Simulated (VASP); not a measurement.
## Al12O: single point with LDA

The system is Al12O, a slab with vacuum.

```
CELL_PARAMETERS angstrom
5.63369 0.00000 0.00000
0.00000 5.63369 0.00000
0.00000 0.00000 19.60430
ATOMIC_POSITIONS crystal
Al 0.25000 0.25000 0.20404
Al 0.25000 0.75000 0.20404
Al 0.75000 0.25000 0.20404
Al 0.75000 0.75000 0.20404
Al 0.00000 0.00000 0.30870
Al 0.00000 0.50000 0.30870
Al 0.50000 0.00000 0.30870
Al 0.50000 0.50000 0.30870
Al 0.25000 0.25000 0.41339
Al 0.25000 0.75000 0.41339
Al 0.75000 0.25000 0.41339
Al 0.75000 0.75000 0.41339
O 0.33333 0.50000 0.46098
```

```yaml
Program: VASP 6.6.1
Task: single point
Functional: LDA
Potentials_or_basis: VASP PAW LDA potentials, release 64 (Al, O)
Cutoff: 520 eV
k_mesh: 5 × 5 × 1
Occupations: gaussian, width 0.1 eV
Spin: no spin polarisation
Dipole_correction: yes
Further_INCAR_settings: ALGO = Normal; EDIFF = 1e-06; NBANDS = 33
```

- Largest force: 0.377 eV/Å
- Band gap on the k mesh: zero (bands 21 and 22 overlap by 0.85 eV)

Forces in eV/Å, atoms in the order of the input:
```
Al   0.009 -0.025  0.041
Al   0.009  0.025  0.041
Al  -0.004  0.018  0.041
Al  -0.004 -0.018  0.041
Al  -0.112  0.000 -0.126
Al   0.012  0.000 -0.145
Al   0.125  0.000  0.082
Al   0.135  0.000 -0.270
Al  -0.165 -0.237  0.242
Al  -0.165  0.237  0.242
Al   0.204 -0.173 -0.145
Al   0.204  0.173 -0.145
O   -0.248  0.000  0.099
```

Levels at points of the mesh, in eV from the Fermi level:
```
           k point  band 19  band 20  band 21  band 22  band 23  band 24
(0.00, 0.00, 0.00)    -0.77    -0.51    -0.31    -0.29    -0.02     0.11
```

Run time: 5.8 min on 1 thread of Intel(R) Xeon(R) Platinum 8259CL CPU @ 2.50GHz (Skylake/Cascade Lake), with other jobs on the host, peak memory 0.49 GiB.
